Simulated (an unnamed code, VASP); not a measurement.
**NbN in VASP and in the unnamed code**

```
CELL_PARAMETERS angstrom
0.00000 2.19450 2.21645
2.19450 0.00000 2.21645
2.19450 2.19450 0.00000
ATOMIC_POSITIONS crystal
Nb 0.50000 0.50000 0.50000
N 0.00000 0.00000 0.00000
```

Change from the starting cell: zz strain of +1 %.

Alike in both runs: task single point; functional LDA; k mesh 13 × 13 × 13; occupations fermi-dirac, width 0.08 eV; no spin polarisation.

|  | VASP | unnamed code |
| --- | --- | --- |
| version | VASP 6.6.1 | unnamed code |
| potentials or method | VASP PAW LDA potentials, release 64 (Nb_sv, N), cutoff 600 eV | all-electron LAPW, scalar-relativistic |

|  | VASP | unnamed code | unnamed code less VASP |
| --- | --- | --- | --- |
| pressure (GPa) | -10.7 | -10.7 | 0.00 |
| traceless stress, the component that is largest in VASP (GPa) | -3.79 | -3.78 | +0.009 |

LDA's correlation is that of Perdew and Zunger in VASP and of Perdew and Wang (1992) in the unnamed code. The unnamed code ran all-electron here, and VASP with PAW potentials.

How long it took:

|  | VASP | unnamed code |
| --- | --- | --- |
| wall time | not given | 27 s |
| run on | 1 core | 1 thread |
| processor | Intel Xeon 8259CL | Intel Xeon 6975P-C (Granite Rapids) |
| launch command | `mpirun -np 1 vasp_std > vasp.out` | `dft run input.yaml --threads 1 --pin off --max-ram 3072MiB --backend cpu --events-out ev --progress --plain --runs-dir out` |

Each run was timed once on a shared host, so it is rough. A run may also have computed things that aren't shown. The unnamed code was a development build.
